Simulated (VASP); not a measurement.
# CmPd3 (Pm-3m) in VASP: electric field gradients with LDA

Aim: the electric field gradients of CmPd3 with LDA.

All numbers are computed with VASP 6.6.1; they aren't measurements. Logs are shortened: lines on timing, memory, paths and dates and some standing lists are left out, and cuts for length are marked.

### Step 1. The cell of the first run

Symmetry: Pm-3m, No. 221, cubic system. The conventional cell has a = 4.202 Å, b = 4.202 Å, c = 4.202 Å, α = 90.00°, β = 90.00°, γ = 90.00°. Cm (site symmetry m-3m) has 12 Pd at 2.97 Å within 3.9 Å. Pd (site symmetry 4/mmm) has 4 Cm at 2.97 Å and 8 Pd at 2.97 Å within 3.9 Å.

### Step 2. Electric field gradients, LDA, collinear spin (18.54 Å³/atom)

Input file INCAR:

```
SYSTEM = CmPd3
  PREC = Accurate
  ENCUT = 520
  EDIFF = 1E-8
  ISMEAR = -1
  SIGMA = 0.08
  LREAL = .FALSE.
  LASPH = .TRUE.
  NELM = 150
  ALGO = Normal
  ISIF = 2
  LWAVE = .FALSE.
  LCHARG = .FALSE.
  ISPIN = 2
  MAGMOM = 7 0 0 0
  LORBIT = 11
  LMAXMIX = 6
  GGA = CA
  LEFG = .TRUE.
  NBANDS = 36
```

Input file KPOINTS:

```
Automatic mesh
0
G
  9 9 9
  0 0 0
```

Input file POSCAR:

```
CmPd3
1.0
    4.2015720476      0.0000000000      0.0000000000
    0.0000000000      4.2015720476      0.0000000000
    0.0000000000      0.0000000000      4.2015720476
Cm Pd
1 3
Direct
    0.0000000000      0.0000000000      0.0000000000
    0.0000000000      0.5000000000      0.5000000000
    0.5000000000      0.0000000000      0.5000000000
    0.5000000000      0.5000000000      0.0000000000
```

Potentials or basis: VASP PAW LDA potentials, release 64 (Cm, Pd).

On the command line:

```console
cat potpaw_LDA.64/Cm/POTCAR potpaw_LDA.64/Pd/POTCAR > POTCAR
mpirun -np 1 vasp_std > vasp.out
```

OUTCAR:

```text
SYSTEM = CmPd3
   PREC = Accurate
   ENCUT = 520
   EDIFF = 1E-8
   ISMEAR = -1
   LREAL = .FALSE.
   LASPH = .TRUE.
   NELM = 150
   ISIF = 2
   ISPIN = 2
   LORBIT = 11
   GGA = CA

 ion  position               nearest neighbor table
   1  0.000  0.000  0.000-   2 2.97   3 2.97   4 2.97   2 2.97   3 2.97   2 2.97   4 2.97   2 2.97
                             3 2.97   4 2.97   3 2.97   4 2.97
   2  0.000  0.500  0.500-   1 2.97   3 2.97   4 2.97   1 2.97   4 2.97   1 2.97   3 2.97   1 2.97
                             3 2.97   4 2.97   4 2.97   3 2.97
   3  0.500  0.000  0.500-   1 2.97   2 2.97   4 2.97   1 2.97   4 2.97   2 2.97   4 2.97   4 2.97
                             1 2.97   2 2.97   1 2.97   2 2.97
   4  0.500  0.500  0.000-   1 2.97   2 2.97   3 2.97   2 2.97   3 2.97   1 2.97   3 2.97   3 2.97
                             1 2.97   2 2.97   2 2.97   1 2.97

  LATTYP: Found a simple cubic cell.
 ALAT       =     4.2015720476

  Lattice vectors:

 A1 = (   4.2015720476,   0.0000000000,   0.0000000000)
 A2 = (   0.0000000000,   4.2015720476,   0.0000000000)
 A3 = (   0.0000000000,   0.0000000000,   4.2015720476)

Analysis of symmetry for initial positions (statically):
=====================================================================
 Subroutine PRICEL returns:
 Original cell was already a primitive cell.

 Routine SETGRP: Setting up the symmetry group for a
 simple cubic supercell.

 Subroutine GETGRP returns: Found 48 space group operations
 (whereof 48 operations were pure point group operations)
 out of a pool of 48 trial point group operations.

The static configuration has the point symmetry O_h .

Analysis of symmetry for dynamics (positions and initial velocities):
=====================================================================
 Subroutine PRICEL returns:
 Original cell was already a primitive cell.

 Routine SETGRP: Setting up the symmetry group for a
 simple cubic supercell.

 Subroutine GETGRP returns: Found 48 space group operations
 (whereof 48 operations were pure point group operations)
 out of a pool of 48 trial point group operations.

The dynamic configuration has the point symmetry O_h .

Analysis of structural, dynamic, and magnetic symmetry:
=====================================================================
 Subroutine PRICEL returns:
 Original cell was already a primitive cell.

 Routine SETGRP: Setting up the symmetry group for a
 simple cubic supercell.

 Subroutine GETGRP returns: Found 48 space group operations
 (whereof 48 operations were pure point group operations)
 out of a pool of 48 trial point group operations.

The overall configuration has the point symmetry O_h .

 Subroutine INISYM returns: Found 48 space group operations
 (whereof 48 operations are pure point group operations),
 and found     1 'primitive' translations

----------------------------------------------------------------------------------------

                                     Primitive cell

  volume of cell :      74.1712

  direct lattice vectors                    reciprocal lattice vectors
     4.201572048  0.000000000  0.000000000     0.238006153  0.000000000  0.000000000
     0.000000000  4.201572048  0.000000000     0.000000000  0.238006153  0.000000000
     0.000000000  0.000000000  4.201572048     0.000000000  0.000000000  0.238006153

  length of vectors
     4.201572048  4.201572048  4.201572048     0.238006153  0.238006153  0.238006153

  position of ions in fractional coordinates (direct lattice)
     0.000000000  0.000000000  0.000000000
     0.000000000  0.500000000  0.500000000
     0.500000000  0.000000000  0.500000000
     0.500000000  0.500000000  0.000000000

  ion indices of the primitive-cell ions
   primitive index   ion index
                 1           1
                 2           2
                 3           3
                 4           4

----------------------------------------------------------------------------------------

 KPOINTS: Automatic mesh

Automatic generation of k-mesh.
 Grid dimensions read from file:
 generate k-points for:    9    9    9

 Generating k-lattice:

  Cartesian coordinates                     Fractional coordinates (reciprocal lattice)
     0.026445128  0.000000000  0.000000000     0.111111111  0.000000000  0.000000000
     0.000000000  0.026445128  0.000000000     0.000000000  0.111111111  0.000000000
     0.000000000  0.000000000  0.026445128     0.000000000  0.000000000  0.111111111

  Length of vectors
     0.026445128  0.026445128  0.026445128

  Shift w.r.t. Gamma in fractional coordinates (k-lattice)
     0.000000000  0.000000000  0.000000000

 Subroutine IBZKPT returns following result:
 ===========================================
[... 40 lines left out ...]
   ISTART =      0    job   : 0-new  1-cont  2-samecut
   ICHARG =      2    charge: 1-file 2-atom 10-const
   ISPIN  =      2    spin polarized calculation?
   LNONCOLLINEAR =      F non collinear calculations
   LSORBIT =      F    spin-orbit coupling
   LASPH  =      T    aspherical Exc in radial PAW
   ENCUT  =  520.0 eV  38.22 Ry    6.18 a.u.   7.81  7.81  7.81*2*pi/ulx,y,z
   NELM   =    150;   NELMIN=  2; NELMDL= -5     # of ELM steps
   EDIFF  = 0.1E-07   stopping-criterion for ELM
   LREAL  =      F    real-space projection
   EDIFFG = 0.1E-06   stopping-criterion for IOM
   NSW    =      0    number of steps for IOM
   IBRION =     -1    ionic relax: 0-MD 1-quasi-New 2-CG
   NFREE  =      0    steps in history (QN), initial steepest desc. (CG)
   ISIF   =      2    stress and relaxation
   ISYM   =      2    0-nonsym 1-usesym 2-fastsym
   POTIM  = 0.5000    time-step for ionic-motion
   TEBEG  =    0.0;   TEEND  =   0.0 temperature during run
   PSTRESS=    0.0 pullay stress
   NELECT =      48.0000    total number of electrons
   NUPDOWN=      -1.0000    fix difference up-down
   EMIN   =  10.00;   EMAX   =-10.00  energy-range for DOS
   EFERMI =   0.00;   METHOD = LEGACY
   ISMEAR =    -1;   SIGMA  =   0.08  broadening in eV -4-tet -1-fermi 0-gaus
   EFERMI_NEDOS =   21; number of points for ismear=-14 and -15
   IALGO  =     38    algorithm
   IMIX   =      4    mixing-type and parameters
     AMIX     =   0.40;   BMIX     =  1.00
     AMIX_MAG =   1.60;   BMIX_MAG =  1.00
  volume/ion in A,a.u.               =      18.54       125.13
  Fermi-wavevector in a.u.,A,eV,Ry     =   1.416044  2.675935 27.282140  2.005181
  Thomas-Fermi vector in A             =   2.537420
   LORBIT       =     11    0 simple, 1 ext, 2 COOP (PROOUT), +10 PAW based schemes
   GGA     = CA    functional components
   LHFCALC =     F    Hartree Fock is set to
   AEXX    =    0.0000 exact exchange contribution
   IVDW    =     0    specifies the selected vdW correction
   LEPSILON=     F    determine dielectric tensor
   LRPA    =     F    only Hartree local field effects (RPA)
 spin polarized calculation
  energy-cutoff  :      520.00
  volume of cell :       74.17
 maximum number of plane-waves:      2016
 NGX is ok and might be reduce to    32
   NGX = 15   NGY = 15   NGZ = 15

 number of electron      48.0000016 magnetization       0.0000381

 number of electron      48.0000016 magnetization      -0.0000000

 Free energy of the ion-electron system (eV)
  ---------------------------------------------------
  ext. energy  EPLUGINS =         0.00000000
  ---------------------------------------------------
  free energy    TOTEN  =       -35.98009604 eV

  energy without entropy =      -35.38535422  energy(sigma->0) =      -35.68272513

 E-fermi :   9.2564     XC(G=0): -12.6904

 val. band max:        9.2561996316   @ k =   0.4444   0.1111   0.0000
 cond. band min:       9.2570271803   @ k =   0.3333   0.3333   0.2222
 fundamental gap:      0.0008275487
 Fermi energy:         9.2564434248

 spin component 1

 k-point     1 :       0.0000    0.0000    0.0000
  band No.  band energies     occupation
      1     -39.7886      1.00000
      2     -10.2893      1.00000
      3     -10.2893      1.00000
      4     -10.2893      1.00000
      5       2.8564      1.00000
      6       4.5535      1.00000
[... 925 lines left out ...]
     35      16.3275      0.00000
     36      18.8886      0.00000

 [... further k-points ...]

 spin component 2

 k-point     1 :       0.0000    0.0000    0.0000
  band No.  band energies     occupation
      1     -39.7885      1.00000
      2     -10.2893      1.00000
      3     -10.2893      1.00000
      4     -10.2893      1.00000
      5       2.8564      1.00000
      6       4.5535      1.00000
[... 925 lines left out ...]
     35      16.3275      0.00000
     36      18.8886      0.00000

 [... further k-points ...]

------------------------ aborting loop because EDIFF is reached ----------------------------------------

  FORCE on cell =-STRESS in cart. coord.  units (eV):
  Direction    XX          YY          ZZ          XY          YZ          ZX
  --------------------------------------------------------------------------------------
  -------------------------------------------------------------------------------------
  Total       -8.5173061     -8.5173061     -8.5173061      0.0000000      0.0000000      0.0000000
  in kB     -183.9828710   -183.9828710   -183.9828710      0.0000000      0.0000000      0.0000000
  external PRESSURE =    -183.9828710 kB  Pullay stress =       0.0000000 kB

 VOLUME and BASIS-vectors are now :
 -----------------------------------------------------------------------------
  energy-cutoff  :      520.00
  volume of cell :       74.17
      direct lattice vectors                 reciprocal lattice vectors
     4.201572048  0.000000000  0.000000000     0.238006153  0.000000000  0.000000000
     0.000000000  4.201572048  0.000000000     0.000000000  0.238006153  0.000000000
     0.000000000  0.000000000  4.201572048     0.000000000  0.000000000  0.238006153

 POSITION                                       TOTAL-FORCE (eV/Angst)
 -----------------------------------------------------------------------------------
      0.00000      0.00000      0.00000         0.000000      0.000000      0.000000
      0.00000      2.10079      2.10079         0.000000      0.000000      0.000000
      2.10079      0.00000      2.10079         0.000000      0.000000      0.000000
      2.10079      2.10079      0.00000         0.000000      0.000000      0.000000
 -----------------------------------------------------------------------------------
    total drift:                                0.000000     -0.000000     -0.000000

  FREE ENERGIE OF THE ION-ELECTRON SYSTEM (eV)
  ---------------------------------------------------
  free  energy   TOTEN  =       -35.9800960358 eV

  energy  without entropy=      -35.3853542160  energy(sigma->0) =      -35.68272513

 Electric field gradients (V/A^2)
---------------------------------------------------------------------
 ion       V_xx      V_yy      V_zz      V_xy      V_xz      V_yz
---------------------------------------------------------------------
   1      -0.000    -0.000    -0.000    -0.000    -0.000    -0.000
   2     -58.466    29.233    29.233     0.000     0.000    -0.000
   3      29.233   -58.466    29.233     0.000     0.000     0.000
   4      29.233    29.233   -58.466     0.000     0.000     0.000
---------------------------------------------------------------------

 Electric field gradients after diagonalization (V/A^2)
 (convention: |V_zz| > |V_xx| > |V_yy|)
----------------------------------------------------------------------
 ion       V_xx      V_yy      V_zz     asymmetry (V_yy - V_xx)/ V_zz
----------------------------------------------------------------------
   1      -0.000    -0.000    -0.000      -0.026
   2      29.233    29.233   -58.466       0.000
   3      29.233    29.233   -58.466       0.000
   4      29.233    29.233   -58.466       0.000
----------------------------------------------------------------------

           NMR quadrupolar parameters

 Cq : quadrupolar parameter    Cq=e*Q*V_zz/h
 eta: asymmetry parameters     (V_yy - V_xx)/ V_zz
 Q  : nuclear electric quadrupole moment in mb (millibarn)
----------------------------------------------------------------------
 ion       Cq(MHz)       eta       Q (mb)
----------------------------------------------------------------------
   1      -0.000      -0.026       1.000
   2      -0.141       0.000       1.000
   3      -0.141       0.000       1.000
   4      -0.141       0.000       1.000
----------------------------------------------------------------------

 total charge

# of ion       s       p       d       f       tot
--------------------------------------------------
    1        2.219   6.185   0.741   7.184  16.329
    2        0.476   0.358   8.504   0.000   9.338
    3        0.476   0.358   8.504   0.000   9.338
    4        0.476   0.358   8.504   0.000   9.338
--------------------------------------------------
tot          3.647   7.260  26.252   7.184  44.343

 magnetization (x)

# of ion       s       p       d       f       tot
--------------------------------------------------
    1       -0.000  -0.000  -0.000   0.000   0.000
    2       -0.000  -0.000  -0.000   0.000  -0.000
    3       -0.000  -0.000  -0.000   0.000  -0.000
    4       -0.000  -0.000  -0.000   0.000  -0.000
--------------------------------------------------
tot         -0.000  -0.000  -0.000   0.000   0.000
```

Wall time 3.7 min (1 thread of Intel Xeon Platinum 8559C (Emerald Rapids), shared host); peak memory 0.28 GiB.

What came out:

```
Free energy                                           : -35.9801 eV
Pressure                                              : -18.4 GPa
Band gap on the k mesh                                : zero (filled and empty bands overlap)
Net moment                                            : 0.00 μB per cell
Largest electric field gradient by atom               : Cm -0.0; Pd -58.5 V/Å²
Valence electrons inside the program's atomic spheres : Cm 16.33; Pd 9.34
```

Levels at points of the mesh, in eV from the Fermi level:
Spin up:
| k point | band 20 | band 21 | band 22 | band 23 | band 24 | band 25 | band 26 | band 27 | band 28 | band 29 |
| --- | --- | --- | --- | --- | --- | --- | --- | --- | --- | --- |
| (0.00, 0.00, 0.00) | -0.53 | -0.29 | -0.29 | -0.29 | -0.24 | -0.24 | -0.24 | -0.18 | 3.47 | 3.47 |
Spin down:
```csv
k point,band 22,band 23,band 24,band 25,band 26,band 27
"(0.00, 0.00, 0.00)",-0.29,-0.29,-0.24,-0.24,-0.24,-0.18
```

Electric field gradients, principal values (V/Å²):
```
atom   least  middle  greatest (by size)
1 Cm   0.000   0.000               0.000
2 Pd  29.233  29.233             -58.466
3 Pd  29.233  29.233             -58.466
4 Pd  29.233  29.233             -58.466
```

Caveat: the magnetic or orbital state may not be the lowest; the cell stands under tension; without QUAD_EFG the Cq values of the log hold for a quadrupole moment of 1 mb, not for the nuclei; spin-orbit coupling is left out, which moves the levels of the heavy elements.
